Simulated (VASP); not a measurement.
SrLaMg6: single point with PBE

SrLaMg6:

```
CELL_PARAMETERS angstrom
5.46379 0.00000 0.00000
0.00000 3.77400 5.87659
0.00000 -3.77400 5.87659
ATOMIC_POSITIONS crystal
La 0.50000 0.84527 0.84527
Sr 0.50000 0.33797 0.33797
Mg 0.00000 0.14559 0.14559
Mg 0.00000 0.65650 0.65650
Mg 0.00000 0.67899 0.16689
Mg 0.00000 0.16689 0.67899
Mg 0.50000 0.82937 0.33944
Mg 0.50000 0.33944 0.82937
```

```yaml
Program: VASP 6.6.1
Task: single point
Functional: PBE
Potentials_or_basis: VASP PAW PBE potentials, release 64 (La, Sr_sv, Mg)
Cutoff: 520 eV
k_mesh: 5 × 5 × 5
Occupations: fermi-dirac, width 0.05 eV
Spin: no spin polarisation
```

* Pressure: -1.0 GPa
* Largest force: 0.138 eV/Å
* Band gap on the k mesh: zero (an odd number of electrons rules out a gap without spin polarisation)

Forces on the atoms (eV/Å):
```
La   0.000  0.000  0.092
Sr   0.000  0.000  0.014
Mg   0.000  0.000 -0.138
Mg   0.000  0.000 -0.026
Mg   0.000  0.041 -0.028
Mg   0.000 -0.041 -0.028
Mg   0.000 -0.060  0.057
Mg   0.000  0.060  0.057
```

Stress tensor (GPa, compression positive):
```
-1.20  0.00  0.00
 0.00 -0.76  0.00
 0.00  0.00 -1.10
```

Levels at points of the mesh, in eV from the Fermi level:
| k point | band 13 | band 14 | band 15 | band 16 | band 17 | band 18 | band 19 | band 20 | band 21 | band 22 |
| --- | --- | --- | --- | --- | --- | --- | --- | --- | --- | --- |
| (0.00, 0.00, 0.00) | -1.42 | -1.02 | -0.82 | -0.49 | -0.44 | -0.04 | 0.57 | 1.41 | 1.47 | 1.50 |

Wall time 9.1 min on 1 thread of Intel(R) Xeon(R) Platinum 8488C (Sapphire Rapids), with other jobs on the host, peak memory 0.49 GiB.

Caveat: spin-orbit coupling is left out, which moves the levels of the heavy elements.
